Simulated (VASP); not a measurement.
# MgC64 (a cell with a defect) in VASP: single point with PBEsol

Aim: the single point of MgC64 (a cell with a defect) with PBEsol.

Everything below comes from runs of VASP 6.6.1. Logs are shortened: lines on timing, memory, paths and dates and some standing lists are left out, and cuts for length are marked.

**1. The cell of the first run**

The cell holds a defect, 65 atoms: a = 7.108 Å, b = 7.108 Å, c = 7.108 Å, α = 90.00°, β = 90.00°, γ = 90.00°.

**2. Single point, PBEsol**

File INCAR:

```
PREC = Accurate
ENCUT = 520
EDIFF = 1E-6
ISMEAR = -1
SIGMA = 0.05
LREAL = Auto
LASPH = T
NELM = 120
ALGO = Normal
ISIF = 2
LWAVE = F
LCHARG = F
GGA = PS
NBANDS = 167
ISYM = 0
GGA_COMPAT = F
```

File KPOINTS:

```
Automatic mesh
0
Gamma
  1 1 1
  0.25 0.25 0.25
```

File POSCAR:

```
MgC64
1.0
    7.1076060000      0.0000000000      0.0000000000
    0.0000000000      7.1076060000      0.0000000000
    0.0000000000      0.0000000000      7.1076060000
C Mg
64 1
Direct
    0.9997890000      0.0009040000      0.0064050000
    0.9980290000      0.0019790000      0.5061280000
    0.9993930000      0.5011750000      0.0026790000
    0.0017960000      0.5006530000      0.5085270000
    0.4994340000      0.0015440000      0.0020070000
    0.4998360000      0.9994240000      0.5085620000
    0.5007470000      0.4998880000      0.9993950000
    0.1238800000      0.1270910000      0.1315840000
    0.1265160000      0.1261560000      0.6307140000
    0.1171550000      0.6286410000      0.1244940000
    0.1262920000      0.6265710000      0.6315860000
    0.6266630000      0.1225430000      0.1306100000
    0.6273250000      0.1200870000      0.6361550000
    0.6327070000      0.6333810000      0.1206150000
    0.6307670000      0.6204360000      0.6367390000
    0.2478100000      0.2479460000      0.0032930000
    0.2524890000      0.2520240000      0.5062610000
    0.2484490000      0.7523180000      0.0025450000
    0.2396640000      0.7613750000      0.5080050000
    0.7510130000      0.2496240000      0.0075990000
    0.7633770000      0.2371630000      0.5154150000
    0.7528900000      0.7529790000      0.0025190000
    0.7476990000      0.7480080000      0.5054930000
    0.3673920000      0.3691040000      0.1218170000
    0.3807450000      0.3689940000      0.6374510000
    0.3719030000      0.8846460000      0.1238630000
    0.3744190000      0.8754280000      0.6314800000
    0.8791640000      0.3741940000      0.1305830000
    0.8810840000      0.3741260000      0.6357550000
    0.8742160000      0.8772410000      0.1315320000
    0.8744260000      0.8744580000      0.6305230000
    0.2463120000      0.0037720000      0.2552900000
    0.2507170000      0.0006450000      0.7555160000
    0.2308140000      0.5120540000      0.2512870000
    0.2525020000      0.5000030000      0.7541060000
    0.7502370000      0.9996850000      0.2568910000
    0.7504260000      0.9969290000      0.7575470000
    0.7649100000      0.4972420000      0.2579970000
    0.7559220000      0.5008300000      0.7605190000
    0.3743700000      0.1233530000      0.3826150000
    0.3760460000      0.1232510000      0.8815940000
    0.3315840000      0.6734160000      0.3566220000
    0.3748040000      0.6263560000      0.8785800000
    0.8794040000      0.1221040000      0.3828840000
    0.8760590000      0.1248480000      0.8819090000
    0.8775050000      0.6267780000      0.3824800000
    0.8777970000      0.6252320000      0.8809530000
    0.0015760000      0.2502960000      0.2571020000
    0.0033120000      0.2498810000      0.7576010000
    0.9968410000      0.7540820000      0.2554890000
    0.0001640000      0.7497660000      0.7553260000
    0.5026840000      0.2367760000      0.2576000000
    0.5002340000      0.2444910000      0.7610510000
    0.4863480000      0.7728050000      0.2520530000
    0.5001810000      0.7480290000      0.7538800000
    0.1246980000      0.3785740000      0.3824050000
    0.1263720000      0.3762990000      0.8797470000
    0.1180920000      0.8826750000      0.3833000000
    0.1245420000      0.8765630000      0.8793100000
    0.6466610000      0.3534630000      0.4074330000
    0.6275030000      0.3735180000      0.8818870000
    0.6226200000      0.8773640000      0.3820560000
    0.6247120000      0.8746160000      0.8794980000
    0.5310860000      0.4671040000      0.5414680000
    0.4958290000      0.5084360000      0.2938580000
```

Potentials or basis: VASP PAW PBE potentials, release 64 (C, Mg).

Started as:

```sh
$ cat potpaw_PBE.64/C/POTCAR potpaw_PBE.64/Mg/POTCAR > POTCAR
$ mpirun -np 1 vasp_std > vasp.out
```

OUTCAR:

```text
PREC = Accurate
   ENCUT = 520
   EDIFF = 1E-6
   ISMEAR = -1
   LREAL = Auto
   LASPH = T
   NELM = 120
   ISIF = 2
   GGA = PS
   ISYM = 0

 ion  position               nearest neighbor table
   1  1.000  0.001  0.006-  45 1.53  30 1.54   8 1.54  59 1.54
   2  0.998  0.002  0.506-  44 1.49  58 1.49  31 1.54   9 1.55
   3  0.999  0.501  0.003-  10 1.51  47 1.51  57 1.54  28 1.54
   4  0.002  0.501  0.509-  56 1.52  11 1.53  29 1.54  46 1.54
   5  0.499  0.002  0.002-  41 1.50  26 1.50  63 1.54  12 1.55
   6  0.500  0.999  0.509-  62 1.52  27 1.53  40 1.54  13 1.54
   7  0.501  0.500  0.999-  61 1.52  43 1.53  24 1.59  14 1.59  65 2.09
   8  0.124  0.127  0.132-  32 1.52  48 1.52  16 1.53   1 1.54
   9  0.127  0.126  0.631-  49 1.53  33 1.54  17 1.54   2 1.55
  10  0.117  0.629  0.124-  34 1.47   3 1.51  50 1.55  18 1.55
  11  0.126  0.627  0.632-  19 1.53  51 1.53   4 1.53  35 1.54
  12  0.627  0.123  0.131-  52 1.50  36 1.53  20 1.54   5 1.55
  13  0.627  0.120  0.636-  37 1.51  21 1.54   6 1.54  53 1.54
  14  0.633  0.633  0.121-  22 1.47   7 1.59  38 1.67  54 1.71  65 1.80
  15  0.631  0.620  0.637-  64 1.47  39 1.51  55 1.54  23 1.54  65 2.74
  16  0.248  0.248  0.003-  24 1.47   8 1.53  57 1.53  41 1.54
  17  0.252  0.252  0.506-  40 1.54   9 1.54  25 1.55  56 1.55
  18  0.248  0.752  0.003-  59 1.52  43 1.54  10 1.55  26 1.55
  19  0.240  0.761  0.508-  42 1.41  58 1.51  11 1.53  27 1.53
  20  0.751  0.250  0.008-  61 1.53  12 1.54  45 1.54  28 1.54
  21  0.763  0.237  0.515-  60 1.40  44 1.50  13 1.54  29 1.54
  22  0.753  0.753  0.003-  14 1.47  63 1.53  47 1.54  30 1.54
[... 24 lines left out ...]
  47  0.878  0.625  0.881-  39 1.50   3 1.51  51 1.53  22 1.54
  48  0.002  0.250  0.257-   8 1.52  28 1.53  44 1.54  56 1.55
  49  0.003  0.250  0.758-  29 1.51  57 1.53   9 1.53  45 1.55
  50  0.997  0.754  0.255-  30 1.52  46 1.53  10 1.55  58 1.55
  51  0.000  0.750  0.755-  47 1.53  11 1.53  59 1.54  31 1.54
  52  0.503  0.237  0.258-  12 1.50  40 1.51  24 1.66  60 1.69  65 1.95
  53  0.500  0.244  0.761-  41 1.50  25 1.51  13 1.54  61 1.55
  54  0.486  0.773  0.252-  26 1.46  42 1.50  62 1.53  14 1.71  65 1.90
  55  0.500  0.748  0.754-  43 1.53  27 1.54  15 1.54  63 1.55
  56  0.125  0.379  0.382-   4 1.52  34 1.53  48 1.55  17 1.55
  57  0.126  0.376  0.880-  49 1.53  16 1.53   3 1.54  35 1.54
  58  0.118  0.883  0.383-   2 1.49  19 1.51  32 1.55  50 1.55
  59  0.125  0.877  0.879-  18 1.52  33 1.54  51 1.54   1 1.54
  60  0.647  0.353  0.407-  21 1.40  64 1.49  52 1.69  38 1.70  65 1.74
  61  0.628  0.374  0.882-   7 1.52  20 1.53  39 1.55  53 1.55
  62  0.623  0.877  0.382-   6 1.52  54 1.53  36 1.54  23 1.55  65 2.84
  63  0.625  0.875  0.879-  37 1.52  22 1.53   5 1.54  55 1.55
  64  0.531  0.467  0.541-  25 1.45  15 1.47  60 1.49  65 1.80
  65  0.496  0.508  0.294-  42 1.71  60 1.74  64 1.80  14 1.80  24 1.82  54 1.90  34 1.91  38 1.93
                            52 1.95   7 2.09  15 2.74  25 2.76  62 2.84

IMPORTANT INFORMATION: All symmetrisations will be switched off!
NOSYMM: (Re-)initialisation of all symmetry stuff for point group C_1.

----------------------------------------------------------------------------------------

                                     Primitive cell

  volume of cell :     359.0625

  direct lattice vectors                    reciprocal lattice vectors
     7.107606000  0.000000000  0.000000000     0.140694349  0.000000000  0.000000000
     0.000000000  7.107606000  0.000000000     0.000000000  0.140694349  0.000000000
     0.000000000  0.000000000  7.107606000     0.000000000  0.000000000  0.140694349

  length of vectors
     7.107606000  7.107606000  7.107606000     0.140694349  0.140694349  0.140694349

  position of ions in fractional coordinates (direct lattice)
     0.999789000  0.000904000  0.006405000
     0.998029000  0.001979000  0.506128000
     0.999393000  0.501175000  0.002679000
     0.001796000  0.500653000  0.508527000
     0.499434000  0.001544000  0.002007000
     0.499836000  0.999424000  0.508562000
[... 57 lines left out ...]
     0.531086000  0.467104000  0.541468000
     0.495829000  0.508436000  0.293858000

  ion indices of the primitive-cell ions
   primitive index   ion index
                 1           1
                 2           2
                 3           3
                 4           4
                 5           5
                 6           6
[... 57 lines left out ...]
                64          64
                65          65

----------------------------------------------------------------------------------------

 KPOINTS: Automatic mesh

Automatic generation of k-mesh.
 Grid dimensions read from file:
 generate k-points for:    1    1    1

 Generating k-lattice:

  Cartesian coordinates                     Fractional coordinates (reciprocal lattice)
     0.140694349  0.000000000  0.000000000     1.000000000  0.000000000  0.000000000
     0.000000000  0.140694349  0.000000000     0.000000000  1.000000000  0.000000000
     0.000000000  0.000000000  0.140694349     0.000000000  0.000000000  1.000000000

  Length of vectors
     0.140694349  0.140694349  0.140694349

  Shift w.r.t. Gamma in fractional coordinates (k-lattice)
     0.250000000  0.250000000  0.250000000

 Subroutine IBZKPT returns following result:
 ===========================================

 Found      4 irreducible k-points:

 Following reciprocal coordinates:
            Coordinates               Weight
  0.250000  0.250000  0.250000      2.000000
 -0.250000  0.250000  0.250000      2.000000
 -0.250000 -0.250000  0.250000      2.000000
  0.250000 -0.250000  0.250000      2.000000
   k-points           NKPTS =      4   k-points in BZ     NKDIM =      4   number of bands    NBANDS=    167
   number of dos      NEDOS =    301   number of ions     NIONS =     65
   total plane-waves  NPLWV = 157464
   dimension x,y,z NGX =    54 NGY =   54 NGZ =   54
   dimension x,y,z NGXF=   108 NGYF=  108 NGZF=  108
   ions per type =              64   1
   NGX,Y,Z   is equivalent  to a cutoff of  12.63, 12.63, 12.63 a.u.
   NGXF,Y,Z  is equivalent  to a cutoff of  25.26, 25.26, 25.26 a.u.
 SYSTEM =  unknown system
   PREC   = accura    normal or accurate (medium, high low for compatibility)
   ISTART =      0    job   : 0-new  1-cont  2-samecut
   ICHARG =      2    charge: 1-file 2-atom 10-const
   ISPIN  =      1    spin polarized calculation?
   LNONCOLLINEAR =      F non collinear calculations
   LSORBIT =      F    spin-orbit coupling
   LASPH  =      T    aspherical Exc in radial PAW
   ENCUT  =  520.0 eV  38.22 Ry    6.18 a.u.  13.22 13.22 13.22*2*pi/ulx,y,z
   NELM   =    120;   NELMIN=  2; NELMDL= -5     # of ELM steps
   EDIFF  = 0.1E-05   stopping-criterion for ELM
   LREAL  =      T    real-space projection
   EDIFFG = 0.1E-04   stopping-criterion for IOM
   NSW    =      0    number of steps for IOM
   IBRION =     -1    ionic relax: 0-MD 1-quasi-New 2-CG
   NFREE  =      0    steps in history (QN), initial steepest desc. (CG)
   ISIF   =      2    stress and relaxation
   ISYM   =      0    0-nonsym 1-usesym 2-fastsym
   POTIM  = 0.5000    time-step for ionic-motion
   TEBEG  =    0.0;   TEEND  =   0.0 temperature during run
   PSTRESS=    0.0 pullay stress
   NELECT =     258.0000    total number of electrons
   NUPDOWN=      -1.0000    fix difference up-down
   EMIN   =  10.00;   EMAX   =-10.00  energy-range for DOS
   EFERMI =   0.00;   METHOD = LEGACY
   ISMEAR =    -1;   SIGMA  =   0.05  broadening in eV -4-tet -1-fermi 0-gaus
   EFERMI_NEDOS =   21; number of points for ismear=-14 and -15
   IALGO  =     38    algorithm
   IMIX   =      4    mixing-type and parameters
     AMIX     =   0.40;   BMIX     =  1.00
     AMIX_MAG =   1.60;   BMIX_MAG =  1.00
  volume/ion in A,a.u.               =       5.52        37.28
  Fermi-wavevector in a.u.,A,eV,Ry     =   1.466306  2.770917 29.253266  2.150054
  Thomas-Fermi vector in A             =   2.582060
   LORBIT       =      0    0 simple, 1 ext, 2 COOP (PROOUT), +10 PAW based schemes
   GGA     = PS    functional components
   LHFCALC =     F    Hartree Fock is set to
   AEXX    =    0.0000 exact exchange contribution
   IVDW    =     0    specifies the selected vdW correction
   LEPSILON=     F    determine dielectric tensor
   LRPA    =     F    only Hartree local field effects (RPA)
 non-spin polarized calculation
  energy-cutoff  :      520.00
  volume of cell :      359.06
 maximum number of plane-waves:      9651
 NGX is ok and might be reduce to    54

 number of electron     258.0000000 magnetization

 Free energy of the ion-electron system (eV)
  ---------------------------------------------------
  ext. energy  EPLUGINS =         0.00000000
  ---------------------------------------------------
  free energy    TOTEN  =      -599.36479699 eV

  energy without entropy =     -599.36478576  energy(sigma->0) =     -599.36479138

 E-fermi :  13.5938     XC(G=0): -13.5762

 val. band max:       13.0469649622   @ k =   0.2500  -0.2500   0.2500
 cond. band min:      14.1714706197   @ k =  -0.2500   0.2500   0.2500
 fundamental gap:      1.1245056575
 Fermi energy:        13.5937796668

 k-point     1 :       0.2500    0.2500    0.2500
  band No.  band energies     occupation
      1     -11.3137      2.00000
      2     -10.2780      2.00000
      3     -10.1845      2.00000
      4     -10.0082      2.00000
      5      -9.1362      2.00000
      6      -9.0464      2.00000
[... 565 lines left out ...]
    140      16.1758      0.00000
    141      16.2977      0.00000
 [bands above 141 left out]

------------------------ aborting loop because EDIFF is reached ----------------------------------------

  FORCE on cell =-STRESS in cart. coord.  units (eV):
  Direction    XX          YY          ZZ          XY          YZ          ZX
  --------------------------------------------------------------------------------------
  -------------------------------------------------------------------------------------
  Total       49.8897167     50.8933846     42.3931548    -21.6567424    -14.5466197     11.9122354
  in kB      222.6135444    227.0920237    189.1630395    -96.6348280    -64.9086583     53.1537383
  external PRESSURE =     212.9562025 kB  Pullay stress =       0.0000000 kB

 VOLUME and BASIS-vectors are now :
 -----------------------------------------------------------------------------
  energy-cutoff  :      520.00
  volume of cell :      359.06
      direct lattice vectors                 reciprocal lattice vectors
     7.107606000  0.000000000  0.000000000     0.140694349  0.000000000  0.000000000
     0.000000000  7.107606000  0.000000000     0.000000000  0.140694349  0.000000000
     0.000000000  0.000000000  7.107606000     0.000000000  0.000000000  0.140694349

 POSITION                                       TOTAL-FORCE (eV/Angst)
 -----------------------------------------------------------------------------------
      7.10611      0.00643      0.04552         0.071262      0.060251      0.072518
      7.09360      0.01407      3.59736         0.174941      0.051096      0.125835
      7.10329      3.56215      0.01904        -0.027642      0.022910     -0.028921
      0.01277      3.55844      3.61441         0.056127      0.130627      0.063113
      3.54978      0.01097      0.01426         0.126536      0.087773      0.156660
      3.55264      7.10351      3.61466         0.133615      0.044816      0.089972
[... 57 lines left out ...]
      3.77475      3.31999      3.84854         0.415125      0.290654      0.469902
      3.52416      3.61376      2.08863        -0.149594     -0.081663     -0.064916
 -----------------------------------------------------------------------------------
    total drift:                               -0.058730     -0.018415     -0.023674

  FREE ENERGIE OF THE ION-ELECTRON SYSTEM (eV)
  ---------------------------------------------------
  free  energy   TOTEN  =      -599.3647969885 eV

  energy  without entropy=     -599.3647857625  energy(sigma->0) =     -599.36479138
```

Run time: 6.8 min. Hardware: 1 thread of Intel Xeon (Emerald Rapids), shared host; peak memory 0.47 GiB.

What came out:

* Free energy: -599.3648 eV
* Pressure: 21.3 GPa
* Largest force: 0.691 eV/Å
* Band gap on the k mesh: 1.12 eV

Forces in eV/Å, atoms in the order of the input:
```
C    0.071  0.060  0.073
C    0.175  0.051  0.126
C   -0.028  0.023 -0.029
C    0.056  0.131  0.063
C    0.127  0.088  0.157
C    0.134  0.045  0.090
C    0.064  0.118  0.010
C   -0.039 -0.097 -0.077
C   -0.118 -0.069 -0.052
C    0.008 -0.006  0.006
C   -0.080 -0.084 -0.107
C   -0.111 -0.079 -0.151
C   -0.130 -0.082 -0.077
C    0.117  0.065 -0.221
C   -0.125 -0.316 -0.090
C    0.044  0.046  0.006
C    0.008  0.087  0.037
C    0.024  0.040  0.090
C    0.005  0.120  0.104
C    0.069  0.081  0.076
C    0.116  0.041  0.015
C    0.074  0.052  0.104
C    0.068  0.102  0.096
C   -0.043 -0.091 -0.068
C   -0.139 -0.048  0.000
C   -0.044 -0.003 -0.105
C   -0.069 -0.078 -0.019
C   -0.096 -0.021 -0.049
C   -0.074 -0.075 -0.029
C   -0.069 -0.064 -0.125
C   -0.042 -0.099 -0.061
C    0.064  0.143  0.085
C    0.080  0.061  0.091
C   -0.053  0.416  0.108
C    0.080  0.047  0.077
C    0.112  0.063  0.115
C    0.112  0.095  0.064
C    0.155  0.029 -0.059
C   -0.003  0.015  0.009
C   -0.098 -0.031 -0.128
C   -0.114 -0.026 -0.123
C   -0.512 -0.264 -0.248
C   -0.062 -0.109 -0.065
C   -0.145 -0.071 -0.134
C   -0.061 -0.073 -0.064
C    0.009 -0.110 -0.071
C    0.001 -0.054  0.014
C    0.038  0.065  0.094
C    0.085  0.089  0.069
C    0.067 -0.003  0.070
C    0.056  0.083  0.047
C    0.094 -0.085  0.052
C    0.023  0.052  0.051
C    0.115  0.022  0.026
C    0.088  0.105  0.045
C   -0.039 -0.136 -0.071
C   -0.041 -0.077 -0.049
C   -0.056 -0.043  0.005
C   -0.081 -0.060 -0.070
C    0.081 -0.183  0.054
C   -0.044 -0.033 -0.081
C   -0.078  0.000 -0.053
C   -0.090 -0.070 -0.062
C    0.415  0.291  0.470
Mg  -0.150 -0.082 -0.065
```

Levels at points of the mesh, in eV from the valence-band top:
| k point | band 125 | band 126 | band 127 | band 128 | band 129 | band 130 | band 131 | band 132 | band 133 | band 134 |
| --- | --- | --- | --- | --- | --- | --- | --- | --- | --- | --- |
| (0.25, 0.25, 0.25) | -4.89 | -4.05 | -3.72 | -2.31 | -0.36 | 1.16 | 1.47 | 1.56 | 1.90 | 1.95 |

Caveat: the PAW data sets were made with another functional, which shifts forces and pressure a little.
